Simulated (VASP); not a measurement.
# BeH2 (P6mm) in VASP: single point with PBE

Aim: the single point of BeH2 with PBE.

Program: VASP 6.6.1. These are calculated values, not measurements. Logs are shortened: lines on timing, memory, paths and dates and some standing lists are left out, and cuts for length are marked.

### Step 1. The cell of the first run

Symmetry: P6mm, No. 183, hexagonal system. The conventional cell has a = 2.457 Å, b = 2.457 Å, c = 2.978 Å, α = 90.00°, β = 90.00°, γ = 120.00°. Within 2.3 Å of Be (site symmetry 6mm) lie 6 H at 1.70 Å. H (site symmetry 3m) has 3 H at 1.42 Å and 3 Be at 1.70 Å within 1.9 Å.

### Step 2. Single point, PBE

The input, INCAR:

```
SYSTEM = BeH2
PREC = Accurate ; ENCUT = 600
EDIFF = 1E-6 ; ISMEAR = 0
SIGMA = 0.15 ; LREAL = .FALSE.
LASPH = .TRUE. ; NELM = 120
ALGO = Normal ; ISIF = 2
LWAVE = .FALSE. ; LCHARG = .FALSE.
GGA = PE ; NBANDS = 9
GGA_COMPAT = .FALSE.
```

The input, KPOINTS:

```
regular mesh
0
G
  6 6 4
  0 0 0
```

The input, POSCAR:

```
BeH2
1.0
    2.4565723713      0.0000000000      0.0000000000
   -1.2282861857      2.1274540798      0.0000000000
    0.0000000000      0.0000000000      2.9779587831
Be H
1 2
Direct
    0.0000000000      0.0000000000      0.9073498087
    0.3333333333      0.6666666667      0.2225018507
    0.6666666667      0.3333333333      0.2225018507
```

Potentials or basis: VASP PAW PBE potentials, release 64 (Be, H).

Launch:

```sh
> cat potpaw_PBE.64/Be/POTCAR potpaw_PBE.64/H/POTCAR > POTCAR
> mpirun -np 1 vasp_std > vasp.out
```

OUTCAR:

```text
SYSTEM = BeH2
   PREC = Accurate
   ENCUT = 600
   EDIFF = 1E-6
   ISMEAR = 0
   LREAL = .FALSE.
   LASPH = .TRUE.
   NELM = 120
   ISIF = 2
   GGA = PE

 ion  position               nearest neighbor table
   1  0.000  0.000  0.907-
   2  0.333  0.667  0.223-
   3  0.667  0.333  0.223-

  LATTYP: Found a hexagonal cell.
 ALAT       =     2.4565723713
 C/A-ratio  =     1.2122414214

  Lattice vectors:

 A1 = (   2.4565723713,   0.0000000000,   0.0000000000)
 A2 = (  -1.2282861857,   2.1274540798,   0.0000000000)
 A3 = (   0.0000000000,   0.0000000000,   2.9779587831)

Analysis of symmetry for initial positions (statically):
=====================================================================
 Subroutine PRICEL returns:
 Original cell was already a primitive cell.

 Routine SETGRP: Setting up the symmetry group for a
 hexagonal supercell.

 Subroutine GETGRP returns: Found 12 space group operations
 (whereof 12 operations were pure point group operations)
 out of a pool of 24 trial point group operations.

The static configuration has the point symmetry C_6v.

Analysis of symmetry for dynamics (positions and initial velocities):
=====================================================================
 Subroutine PRICEL returns:
 Original cell was already a primitive cell.

 Routine SETGRP: Setting up the symmetry group for a
 hexagonal supercell.

 Subroutine GETGRP returns: Found 12 space group operations
 (whereof 12 operations were pure point group operations)
 out of a pool of 24 trial point group operations.

The dynamic configuration has the point symmetry C_6v.

 Subroutine INISYM returns: Found 12 space group operations
 (whereof 12 operations are pure point group operations),
 and found     1 'primitive' translations

----------------------------------------------------------------------------------------

                                     Primitive cell

  volume of cell :      15.5635

  direct lattice vectors                    reciprocal lattice vectors
     2.456572371  0.000000000  0.000000000     0.407071256  0.235022699  0.000000000
    -1.228286186  2.127454080  0.000000000     0.000000000  0.470045398  0.000000000
     0.000000000  0.000000000  2.977958783     0.000000000  0.000000000  0.335800484

  length of vectors
     2.456572371  2.456572371  2.977958783     0.470045398  0.470045398  0.335800484

  position of ions in fractional coordinates (direct lattice)
     0.000000000  0.000000000  0.907349809
     0.333333333  0.666666667  0.222501851
     0.666666667  0.333333333  0.222501851

  ion indices of the primitive-cell ions
   primitive index   ion index
                 1           1
                 2           2
                 3           3

----------------------------------------------------------------------------------------

 KPOINTS: regular mesh

Automatic generation of k-mesh.
 Grid dimensions read from file:
 generate k-points for:    6    6    4

 Generating k-lattice:

  Cartesian coordinates                     Fractional coordinates (reciprocal lattice)
     0.067845209  0.039170450  0.000000000     0.166666667  0.000000000  0.000000000
     0.000000000  0.078340900  0.000000000     0.000000000  0.166666667  0.000000000
     0.000000000  0.000000000  0.083950121     0.000000000  0.000000000  0.250000000

  Length of vectors
     0.078340900  0.078340900  0.083950121

  Shift w.r.t. Gamma in fractional coordinates (k-lattice)
     0.000000000  0.000000000  0.000000000

 Subroutine IBZKPT returns following result:
 ===========================================

 Found     21 irreducible k-points:

 Following reciprocal coordinates:
            Coordinates               Weight
  0.000000  0.000000  0.000000      1.000000
  0.166667 -0.000000  0.000000      6.000000
  0.333333  0.000000  0.000000      6.000000
  0.500000  0.000000  0.000000      3.000000
  0.166667  0.166667  0.000000      6.000000
  0.333333  0.166667  0.000000     12.000000
[... 13 lines left out ...]
  0.333333  0.166667  0.500000     12.000000
  0.333333  0.333333  0.500000      2.000000
   k-points           NKPTS =     21   k-points in BZ     NKDIM =     21   number of bands    NBANDS=      9
   number of dos      NEDOS =    301   number of ions     NIONS =      3
   total plane-waves  NPLWV =   9600
   dimension x,y,z NGX =    20 NGY =   20 NGZ =   24
   dimension x,y,z NGXF=    40 NGYF=   40 NGZF=   48
   ions per type =               1   2
   NGX,Y,Z   is equivalent  to a cutoff of  13.53, 13.53, 13.40 a.u.
   NGXF,Y,Z  is equivalent  to a cutoff of  27.07, 27.07, 26.80 a.u.
 SYSTEM =  BeH2
   PREC   = accura    normal or accurate (medium, high low for compatibility)
   ISTART =      0    job   : 0-new  1-cont  2-samecut
   ICHARG =      2    charge: 1-file 2-atom 10-const
   ISPIN  =      1    spin polarized calculation?
   LNONCOLLINEAR =      F non collinear calculations
   LSORBIT =      F    spin-orbit coupling
   LASPH  =      T    aspherical Exc in radial PAW
   ENCUT  =  600.0 eV  44.10 Ry    6.64 a.u.   4.91  4.91  5.95*2*pi/ulx,y,z
   NELM   =    120;   NELMIN=  2; NELMDL= -5     # of ELM steps
   EDIFF  = 0.1E-05   stopping-criterion for ELM
   LREAL  =      F    real-space projection
   EDIFFG = 0.1E-04   stopping-criterion for IOM
   NSW    =      0    number of steps for IOM
   IBRION =     -1    ionic relax: 0-MD 1-quasi-New 2-CG
   NFREE  =      0    steps in history (QN), initial steepest desc. (CG)
   ISIF   =      2    stress and relaxation
   ISYM   =      2    0-nonsym 1-usesym 2-fastsym
   POTIM  = 0.5000    time-step for ionic-motion
   TEBEG  =    0.0;   TEEND  =   0.0 temperature during run
   PSTRESS=    0.0 pullay stress
   NELECT =       4.0000    total number of electrons
   NUPDOWN=      -1.0000    fix difference up-down
   EMIN   =  10.00;   EMAX   =-10.00  energy-range for DOS
   EFERMI =   0.00;   METHOD = LEGACY
   ISMEAR =     0;   SIGMA  =   0.15  broadening in eV -4-tet -1-fermi 0-gaus
   EFERMI_NEDOS =   21; number of points for ismear=-14 and -15
   IALGO  =     38    algorithm
   IMIX   =      4    mixing-type and parameters
     AMIX     =   0.40;   BMIX     =  1.00
     AMIX_MAG =   1.60;   BMIX_MAG =  1.00
  volume/ion in A,a.u.               =       5.19        35.01
  Fermi-wavevector in a.u.,A,eV,Ry     =   1.040859  1.966939 14.740389  1.083388
  Thomas-Fermi vector in A             =   2.175454
   LORBIT       =      0    0 simple, 1 ext, 2 COOP (PROOUT), +10 PAW based schemes
   GGA     = PE    functional components
   LHFCALC =     F    Hartree Fock is set to
   AEXX    =    0.0000 exact exchange contribution
   IVDW    =     0    specifies the selected vdW correction
   LEPSILON=     F    determine dielectric tensor
   LRPA    =     F    only Hartree local field effects (RPA)
 non-spin polarized calculation
 Gauss-broadening in eV      SIGMA  =   0.15
  energy-cutoff  :      600.00
  volume of cell :       15.56
 maximum number of plane-waves:       534
 NGX is ok and might be reduce to    20
   NGX =  9   NGY =  9   NGZ = 11

 number of electron       4.0000000 magnetization

 Free energy of the ion-electron system (eV)
  ---------------------------------------------------
  ext. energy  EPLUGINS =         0.00000000
  ---------------------------------------------------
  free energy    TOTEN  =        -8.31926761 eV

  energy without entropy =       -8.31764254  energy(sigma->0) =       -8.31845508

 E-fermi :   5.0248     XC(G=0): -10.2128

 val. band max:        4.2925735356   @ k =   0.3333   0.1667   0.5000
 cond. band min:       5.0708096758   @ k =   0.5000   0.0000   0.5000
 fundamental gap:      0.7782361402
 Fermi energy:         5.0247546578

 k-point     1 :       0.0000    0.0000    0.0000
  band No.  band energies     occupation
      1      -9.5045      2.00000
      2       5.3666      0.00127
      3      10.6003      0.00000
      4      15.2941      0.00000
      5      17.6365      0.00000
      6      17.6365      0.00000
      7      24.3166      0.00000
      8      24.3166      0.00000
      9      24.6987      0.00000

 k-point     2 :       0.1667   -0.0000    0.0000
  band No.  band energies     occupation
      1      -8.7283      2.00000
      2       6.1873      0.00000
      3      10.3565      0.00000
      4      11.4721      0.00000
      5      15.5724      0.00000
      6      16.1637      0.00000
      7      23.8604      0.00000
      8      27.6069      0.00000
      9      29.1003      0.00000

 k-point     3 :       0.3333    0.0000    0.0000
  band No.  band energies     occupation
      1      -6.4763      2.00000
      2       4.0070      2.00000
      3       8.5774      0.00000
      4      12.4460      0.00000
      5      13.2942      0.00000
      6      15.2239      0.00000
      7      19.5017      0.00000
      8      23.4774      0.00000
      9      29.9845      0.00000

 k-point     4 :       0.5000    0.0000    0.0000
  band No.  band energies     occupation
      1      -4.0568      2.00000
      2       0.0481      2.00000
      3      11.7395      0.00000
      4      12.0752      0.00000
      5      12.4779      0.00000
      6      14.6422      0.00000
      7      17.6743      0.00000
      8      19.6800      0.00000
      9      29.3864      0.00000
[... 169 lines left out ...]
 k-point    19 :       0.1667    0.1667    0.5000
  band No.  band energies     occupation
      1      -5.7830      2.00000
      2       1.1029      2.00000
      3       7.7703      0.00000
      4      12.5742      0.00000
      5      14.8090      0.00000
      6      14.8686      0.00000
      7      23.7639      0.00000
      8      27.4571      0.00000
      9      30.1996      0.00000

 k-point    20 :       0.3333    0.1667    0.5000
  band No.  band energies     occupation
      1      -2.9118      2.00000
      2       2.5626      2.00000
      3       4.2926      2.00000
      4       8.6536      0.00000
      5      10.8953      0.00000
      6      13.4338      0.00000
      7      24.2536      0.00000
      8      28.8196      0.00000
      9      31.2584      0.00000

 k-point    21 :       0.3333    0.3333    0.5000
  band No.  band energies     occupation
      1       0.0886      2.00000
      2       0.0886      2.00000
      3       6.2983      0.00000
      4       7.6907      0.00000
      5       7.6907      0.00000
      6      11.0856      0.00000
      7      28.9927      0.00000
      8      28.9927      0.00000
      9      31.8125      0.00000

------------------------ aborting loop because EDIFF is reached ----------------------------------------

  FORCE on cell =-STRESS in cart. coord.  units (eV):
  Direction    XX          YY          ZZ          XY          YZ          ZX
  --------------------------------------------------------------------------------------
  -------------------------------------------------------------------------------------
  Total        0.0136111      0.0136111     -0.0249933     -0.0000000      0.0000000      0.0000000
  in kB        1.4011837      1.4011837     -2.5729136     -0.0000000      0.0000000      0.0000000
  external PRESSURE =       0.0764846 kB  Pullay stress =       0.0000000 kB

 VOLUME and BASIS-vectors are now :
 -----------------------------------------------------------------------------
  energy-cutoff  :      600.00
  volume of cell :       15.56
      direct lattice vectors                 reciprocal lattice vectors
     2.456572371  0.000000000  0.000000000     0.407071256  0.235022699  0.000000000
    -1.228286186  2.127454080  0.000000000     0.000000000  0.470045398  0.000000000
     0.000000000  0.000000000  2.977958783     0.000000000  0.000000000  0.335800484

 POSITION                                       TOTAL-FORCE (eV/Angst)
 -----------------------------------------------------------------------------------
      0.00000      0.00000      2.70205        -0.000000      0.000000     -0.056041
     -0.00000      1.41830      0.66260        -0.000000      0.000000      0.028021
      1.22829      0.70915      0.66260         0.000000     -0.000000      0.028021
 -----------------------------------------------------------------------------------
    total drift:                               -0.000000     -0.000000     -0.000096

  FREE ENERGIE OF THE ION-ELECTRON SYSTEM (eV)
  ---------------------------------------------------
  free  energy   TOTEN  =        -8.3192676136 eV

  energy  without entropy=       -8.3176425400  energy(sigma->0) =       -8.31845508
```

Run time: 5.9 s. Hardware: 1 thread of Intel Xeon 8259CL, shared host; peak memory 0.12 GiB.

What came out:

- Free energy: -8.3193 eV
- Pressure: 0.0 GPa
- Largest force: 0.056 eV/Å
- Band gap on the k mesh: zero (band 2 reaches 6.44 eV, above the bottom of band 3 at 4.29 eV)

Forces in eV/Å, atoms in the order of the input:
```
Be   0.000  0.000 -0.056
H    0.000  0.000  0.028
H    0.000  0.000  0.028
```

Caveat: the k points lie up to 0.53 Å⁻¹ apart.
